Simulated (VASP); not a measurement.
# CdSe (P6_3mc) in VASP: a series of runs

The runs below take CdSe through single point, with PBE.

Program: VASP 6.6.1. These are calculated values, not measurements. Logs are shortened: lines on timing, memory, paths and dates and some standing lists are left out, and cuts for length are marked.

## (1) The cell of the first run

The structure is hexagonal, space group P6_3mc (No. 186). Conventional cell: a = 4.300 Å, b = 4.300 Å, c = 7.020 Å, α = 90.00°, β = 90.00°, γ = 120.00°. Within 3.4 Å of Cd (site symmetry 3m) lie 4 Se at 2.61 to 2.70 Å. Within 3.4 Å of Se (site symmetry 3m) lie 4 Cd at 2.61 to 2.70 Å.

## (2) Single point, PBE

INCAR

```
PREC     = Accurate       # precision mode
ENCUT    = 500            # plane-wave cutoff, eV
EDIFF    = 1E-6           # SCF threshold, eV
ISMEAR   = 0              # smearing method
SIGMA    = 0.01           # smearing width, eV
LREAL    = False          # projectors in reciprocal space
LASPH    = True           # aspherical terms in the spheres
NELM     = 120            # most SCF steps
ALGO     = Normal         # electronic algorithm
ISIF     = 2              # what is computed and relaxed
LWAVE    = False          # write WAVECAR
LCHARG   = False          # write CHGCAR
GGA      = PE             # functional
NBANDS   = 26             # bands
GGA_COMPAT= False
```

KPOINTS

```
Automatic mesh
0
Gamma
  5 5 3
```

POSCAR

```
CdSe
1.0
    4.3000000000      0.0000000000      0.0000000000
   -2.1500000000      3.7239092363      0.0000000000
    0.0000000000      0.0000000000      7.0200000000
Cd Se
2 2
Direct
    0.3333330000      0.6666670000      0.0000000000
    0.6666670000      0.3333330000      0.5000000000
    0.3333330000      0.6666670000      0.3850000000
    0.6666670000      0.3333330000      0.8850000000
```

Potentials or basis: VASP PAW PBE potentials, release 64 (Cd, Se).

The run is started by

```bash
$ cat potpaw_PBE.64/Cd/POTCAR potpaw_PBE.64/Se/POTCAR > POTCAR
$ mpirun -np 1 vasp_std > vasp.out
```

OUTCAR:

```text
PREC = Accurate
   ENCUT = 500
   EDIFF = 1E-6
   ISMEAR = 0
   LREAL = False
   LASPH = True
   NELM = 120
   ISIF = 2
   GGA = PE

 ion  position               nearest neighbor table
   1  0.333  0.667  0.000-   4 2.61   4 2.61   4 2.61   3 2.70
   2  0.667  0.333  0.500-   3 2.61   3 2.61   3 2.61   4 2.70
   3  0.333  0.667  0.385-   2 2.61   2 2.61   2 2.61   1 2.70
   4  0.667  0.333  0.885-   1 2.61   1 2.61   1 2.61   2 2.70

  LATTYP: Found a hexagonal cell.
 ALAT       =     4.3000000000
 C/A-ratio  =     1.6325581395

  Lattice vectors:

 A1 = (   4.3000000000,   0.0000000000,   0.0000000000)
 A2 = (  -2.1500000000,   3.7239092363,   0.0000000000)
 A3 = (   0.0000000000,   0.0000000000,   7.0200000000)

Analysis of symmetry for initial positions (statically):
=====================================================================
 Subroutine PRICEL returns:
 Original cell was already a primitive cell.

 Routine SETGRP: Setting up the symmetry group for a
 hexagonal supercell.

 Subroutine GETGRP returns: Found 12 space group operations
 (whereof  6 operations were pure point group operations)
 out of a pool of 24 trial point group operations.

The static configuration has the point symmetry C_3v.
 The point group associated with its full space group is C_6v.

Analysis of symmetry for dynamics (positions and initial velocities):
=====================================================================
 Subroutine PRICEL returns:
 Original cell was already a primitive cell.

 Routine SETGRP: Setting up the symmetry group for a
 hexagonal supercell.

 Subroutine GETGRP returns: Found 12 space group operations
 (whereof  6 operations were pure point group operations)
 out of a pool of 24 trial point group operations.

The dynamic configuration has the point symmetry C_3v.
 The point group associated with its full space group is C_6v.

 Subroutine INISYM returns: Found 12 space group operations
 (whereof  6 operations are pure point group operations),
 and found     1 'primitive' translations

----------------------------------------------------------------------------------------

                                     Primitive cell

  volume of cell :     112.4099

  direct lattice vectors                    reciprocal lattice vectors
     4.300000000  0.000000000  0.000000000     0.232558140  0.134267504  0.000000000
    -2.150000000  3.723909236  0.000000000     0.000000000  0.268535009  0.000000000
     0.000000000  0.000000000  7.020000000     0.000000000  0.000000000  0.142450142

  length of vectors
     4.300000000  4.300000000  7.020000000     0.268535009  0.268535009  0.142450142

  position of ions in fractional coordinates (direct lattice)
     0.333333000  0.666667000  0.000000000
     0.666667000  0.333333000  0.500000000
     0.333333000  0.666667000  0.385000000
     0.666667000  0.333333000  0.885000000

  ion indices of the primitive-cell ions
   primitive index   ion index
                 1           1
                 2           2
                 3           3
                 4           4

----------------------------------------------------------------------------------------

 KPOINTS: Automatic mesh

Automatic generation of k-mesh.
 Grid dimensions read from file:
 generate k-points for:    5    5    3

 Generating k-lattice:

  Cartesian coordinates                     Fractional coordinates (reciprocal lattice)
     0.046511628  0.026853501  0.000000000     0.200000000  0.000000000  0.000000000
     0.000000000  0.053707002  0.000000000     0.000000000  0.200000000  0.000000000
     0.000000000  0.000000000  0.047483381     0.000000000  0.000000000  0.333333333

  Length of vectors
     0.053707002  0.053707002  0.047483381

  Shift w.r.t. Gamma in fractional coordinates (k-lattice)
     0.000000000  0.000000000  0.000000000

 Subroutine IBZKPT returns following result:
 ===========================================

 Found     10 irreducible k-points:

 Following reciprocal coordinates:
            Coordinates               Weight
  0.000000  0.000000  0.000000      1.000000
  0.200000  0.000000  0.000000      6.000000
  0.400000  0.000000  0.000000      6.000000
  0.200000  0.200000  0.000000      6.000000
  0.400000  0.200000  0.000000      6.000000
  0.000000  0.000000  0.333333      2.000000
  0.200000  0.000000  0.333333     12.000000
  0.400000  0.000000  0.333333     12.000000
  0.200000  0.200000  0.333333     12.000000
  0.400000  0.200000  0.333333     12.000000
   k-points           NKPTS =     10   k-points in BZ     NKDIM =     10   number of bands    NBANDS=     26
   number of dos      NEDOS =    301   number of ions     NIONS =      4
   total plane-waves  NPLWV =  55296
   dimension x,y,z NGX =    32 NGY =   32 NGZ =   54
   dimension x,y,z NGXF=    64 NGYF=   64 NGZF=  108
   ions per type =               2   2
   NGX,Y,Z   is equivalent  to a cutoff of  12.37, 12.37, 12.79 a.u.
   NGXF,Y,Z  is equivalent  to a cutoff of  24.74, 24.74, 25.58 a.u.
 SYSTEM =  unknown system
   PREC   = accura    normal or accurate (medium, high low for compatibility)
   ISTART =      0    job   : 0-new  1-cont  2-samecut
   ICHARG =      2    charge: 1-file 2-atom 10-const
   ISPIN  =      1    spin polarized calculation?
   LNONCOLLINEAR =      F non collinear calculations
   LSORBIT =      F    spin-orbit coupling
   LASPH  =      T    aspherical Exc in radial PAW
   ENCUT  =  500.0 eV  36.75 Ry    6.06 a.u.   7.84  7.84 12.80*2*pi/ulx,y,z
   NELM   =    120;   NELMIN=  2; NELMDL= -5     # of ELM steps
   EDIFF  = 0.1E-05   stopping-criterion for ELM
   LREAL  =      F    real-space projection
   EDIFFG = 0.1E-04   stopping-criterion for IOM
   NSW    =      0    number of steps for IOM
   IBRION =     -1    ionic relax: 0-MD 1-quasi-New 2-CG
   NFREE  =      0    steps in history (QN), initial steepest desc. (CG)
   ISIF   =      2    stress and relaxation
   ISYM   =      2    0-nonsym 1-usesym 2-fastsym
   POTIM  = 0.5000    time-step for ionic-motion
   TEBEG  =    0.0;   TEEND  =   0.0 temperature during run
   PSTRESS=    0.0 pullay stress
   NELECT =      36.0000    total number of electrons
   NUPDOWN=      -1.0000    fix difference up-down
   EMIN   =  10.00;   EMAX   =-10.00  energy-range for DOS
   EFERMI =   0.00;   METHOD = LEGACY
   ISMEAR =     0;   SIGMA  =   0.01  broadening in eV -4-tet -1-fermi 0-gaus
   EFERMI_NEDOS =   21; number of points for ismear=-14 and -15
   IALGO  =     38    algorithm
   IMIX   =      4    mixing-type and parameters
     AMIX     =   0.40;   BMIX     =  1.00
     AMIX_MAG =   1.60;   BMIX_MAG =  1.00
  volume/ion in A,a.u.               =      28.10       189.64
  Fermi-wavevector in a.u.,A,eV,Ry     =   1.120059  2.116604 17.068937  1.254531
  Thomas-Fermi vector in A             =   2.256702
   LORBIT       =      0    0 simple, 1 ext, 2 COOP (PROOUT), +10 PAW based schemes
   GGA     = PE    functional components
   LHFCALC =     F    Hartree Fock is set to
   AEXX    =    0.0000 exact exchange contribution
   IVDW    =     0    specifies the selected vdW correction
   LEPSILON=     F    determine dielectric tensor
   LRPA    =     F    only Hartree local field effects (RPA)
 non-spin polarized calculation
 Gauss-broadening in eV      SIGMA  =   0.01
  energy-cutoff  :      500.00
  volume of cell :      112.41
 maximum number of plane-waves:      2869
 NGX is ok and might be reduce to    32

 number of electron      35.9999998 magnetization

 Free energy of the ion-electron system (eV)
  ---------------------------------------------------
  ext. energy  EPLUGINS =         0.00000000
  ---------------------------------------------------
  free energy    TOTEN  =       -10.88897716 eV

  energy without entropy =      -10.88897716  energy(sigma->0) =      -10.88897716

 E-fermi :   0.9994     XC(G=0):  -8.8795

 val. band max:        0.9420631523   @ k =   0.0000   0.0000   0.0000
 cond. band min:       1.6418823902   @ k =   0.0000   0.0000   0.0000
 fundamental gap:      0.6998192378
 Fermi energy:         0.9993980344

 k-point     1 :       0.0000    0.0000    0.0000
  band No.  band energies     occupation
      1     -11.6516      2.00000
      2     -11.2853      2.00000
      3      -6.9986      2.00000
      4      -6.9986      2.00000
      5      -6.9431      2.00000
      6      -6.9431      2.00000
[... 18 lines left out ...]
     25       7.9303      0.00000
     26       8.6705      0.00000

 k-point     2 :       0.2000    0.0000    0.0000
  band No.  band energies     occupation
      1     -11.5340      2.00000
      2     -11.2304      2.00000
      3      -6.9518      2.00000
      4      -6.9349      2.00000
      5      -6.8822      2.00000
      6      -6.8784      2.00000
[... 18 lines left out ...]
     25       8.0911      0.00000
     26       8.8375      0.00000

 k-point     3 :       0.4000    0.0000    0.0000
  band No.  band energies     occupation
      1     -11.3196      2.00000
      2     -11.1619      2.00000
      3      -6.8920      2.00000
      4      -6.8884      2.00000
      5      -6.7844      2.00000
      6      -6.7433      2.00000
[... 18 lines left out ...]
     25       8.8703      0.00000
     26       9.8302      0.00000

 k-point     4 :       0.2000    0.2000    0.0000
  band No.  band energies     occupation
      1     -11.3656      2.00000
      2     -11.1713      2.00000
      3      -6.9135      2.00000
      4      -6.8706      2.00000
      5      -6.8040      2.00000
      6      -6.7952      2.00000
[... 18 lines left out ...]
     25       8.6564      0.00000
     26       9.3609      0.00000

 k-point     5 :       0.4000    0.2000    0.0000
  band No.  band energies     occupation
      1     -11.2342      2.00000
      2     -11.1619      2.00000
      3      -6.9037      2.00000
      4      -6.8284      2.00000
      5      -6.7661      2.00000
      6      -6.7319      2.00000
[... 18 lines left out ...]
     25       9.2238      0.00000
     26       9.7888      0.00000

 k-point     6 :       0.0000    0.0000    0.3333
  band No.  band energies     occupation
      1     -11.5594      2.00000
      2     -11.3757      2.00000
      3      -6.9878      2.00000
      4      -6.9878      2.00000
      5      -6.9601      2.00000
      6      -6.9601      2.00000
[... 18 lines left out ...]
     25       7.4967      0.00000
     26       7.5087      0.00000

 k-point     7 :       0.2000    0.0000    0.3333
  band No.  band energies     occupation
      1     -11.4558      2.00000
      2     -11.3035      2.00000
      3      -6.9362      2.00000
      4      -6.9253      2.00000
      5      -6.9014      2.00000
      6      -6.8997      2.00000
[... 18 lines left out ...]
     25       8.0267      0.00000
     26       8.3456      0.00000

 k-point     8 :       0.4000    0.0000    0.3333
  band No.  band energies     occupation
      1     -11.2754      2.00000
      2     -11.1963      2.00000
      3      -6.8787      2.00000
      4      -6.8636      2.00000
      5      -6.8150      2.00000
      6      -6.8091      2.00000
[... 18 lines left out ...]
     25       8.7636      0.00000
     26       9.7131      0.00000

 k-point     9 :       0.2000    0.2000    0.3333
  band No.  band energies     occupation
      1     -11.3127      2.00000
      2     -11.2152      2.00000
      3      -6.8861      2.00000
      4      -6.8666      2.00000
      5      -6.8221      2.00000
      6      -6.8210      2.00000
[... 18 lines left out ...]
     25       8.2732      0.00000
     26       9.1824      0.00000

 k-point    10 :       0.4000    0.2000    0.3333
  band No.  band energies     occupation
      1     -11.2107      2.00000
      2     -11.1744      2.00000
      3      -6.8637      2.00000
      4      -6.8332      2.00000
      5      -6.7961      2.00000
      6      -6.7877      2.00000
[... 18 lines left out ...]
     25       9.1649      0.00000
     26       9.5596      0.00000

------------------------ aborting loop because EDIFF is reached ----------------------------------------

  FORCE on cell =-STRESS in cart. coord.  units (eV):
  Direction    XX          YY          ZZ          XY          YZ          ZX
  --------------------------------------------------------------------------------------
  -------------------------------------------------------------------------------------
  Total        2.8626177      2.8626177      1.3421627      0.0000000      0.0000000      0.0000000
  in kB       40.8008564     40.8008564     19.1298291      0.0000000      0.0000000      0.0000000
  external PRESSURE =      33.5771806 kB  Pullay stress =       0.0000000 kB

 VOLUME and BASIS-vectors are now :
 -----------------------------------------------------------------------------
  energy-cutoff  :      500.00
  volume of cell :      112.41
      direct lattice vectors                 reciprocal lattice vectors
     4.300000000  0.000000000  0.000000000     0.232558140  0.134267504  0.000000000
    -2.150000000  3.723909236  0.000000000     0.000000000  0.268535009  0.000000000
     0.000000000  0.000000000  7.020000000     0.000000000  0.000000000  0.142450142

 POSITION                                       TOTAL-FORCE (eV/Angst)
 -----------------------------------------------------------------------------------
     -0.00000      2.48261      0.00000         0.000000      0.000000      0.294910
      2.15000      1.24130      3.51000        -0.000000      0.000000      0.294910
     -0.00000      2.48261      2.70270        -0.000000      0.000000     -0.294910
      2.15000      1.24130      6.21270         0.000000      0.000000     -0.294910
 -----------------------------------------------------------------------------------
    total drift:                               -0.001253      0.000723      0.000041

  FREE ENERGIE OF THE ION-ELECTRON SYSTEM (eV)
  ---------------------------------------------------
  free  energy   TOTEN  =       -10.8889771567 eV

  energy  without entropy=      -10.8889771567  energy(sigma->0) =      -10.88897716
```

Run time: 37 s. Hardware: 1 thread of Intel Xeon 8481C, shared host; peak memory 0.23 GiB.

What came out:

| Property | Result |
| --- | --- |
| Free energy | -10.8890 eV |
| Pressure | 3.4 GPa |
| Largest force | 0.295 eV/Å |
| Band gap on the k mesh | 0.70 eV |

Forces in eV/Å, atoms in the order of the input:
```
Cd   0.000  0.000  0.295
Cd   0.000  0.000  0.295
Se   0.000  0.000 -0.295
Se   0.000  0.000 -0.295
```

Stress tensor (GPa, compression positive):
```
4.08 0.00 0.00
0.00 4.08 0.00
0.00 0.00 1.91
```

Levels at points of the mesh, in eV from the valence-band top:
```
           k point  band 16  band 17  band 18  band 19  band 20  band 21
(0.00, 0.00, 0.00)    -0.01     0.00     0.00     0.70     2.11     5.87
```

Caveat: the cell stands under pressure; semilocal functionals underestimate gaps, and a narrow one can read as zero.

## (3) Single point, PBE

INCAR

```
PREC = Accurate
ENCUT = 500
EDIFF = 1E-6
ISMEAR = 0
SIGMA = 0.01
LREAL = F
LASPH = T
NELM = 120
ALGO = Normal
ISIF = 2
LWAVE = F
LCHARG = F
GGA = PE
NBANDS = 26
GGA_COMPAT = F
```

KPOINTS

```
regular mesh
0
Gamma
  3 3 2
```

POSCAR is that of step 2.

Potentials or basis: VASP PAW PBE potentials, release 64 (Cd, Se).

The run is started by

```bash
$ cat potpaw_PBE.64/Cd/POTCAR potpaw_PBE.64/Se/POTCAR > POTCAR
$ mpirun -np 1 vasp_std > vasp.out
```

Run time: 18 s. Hardware: 1 thread of Intel Xeon 8481C, shared host; peak memory 0.22 GiB.

Results (log left out):

* Free energy: -10.6831 eV
* Pressure: 3.7 GPa
* Largest force: 0.347 eV/Å
* Band gap on the k mesh: 0.68 eV

Forces on the atoms (eV/Å):
```
Cd   0.000  0.000  0.347
Cd   0.000  0.000  0.347
Se   0.000  0.000 -0.347
Se   0.000  0.000 -0.347
```

Stress tensor (GPa, compression positive):
```
4.78 0.00 0.00
0.00 4.78 0.00
0.00 0.00 1.64
```

Levels at points of the mesh, in eV from the valence-band top:
```tsv
k point	band 16	band 17	band 18	band 19	band 20	band 21
(0.00, 0.00, 0.00)	-0.02	0.00	0.00	0.68	2.08	5.84
(0.00, 0.00, 0.50)	-0.38	-0.38	-0.38	2.31	2.31	5.81
```

Caveat: the k points lie up to 0.56 Å⁻¹ apart; semilocal functionals underestimate gaps, and a narrow one can read as zero.
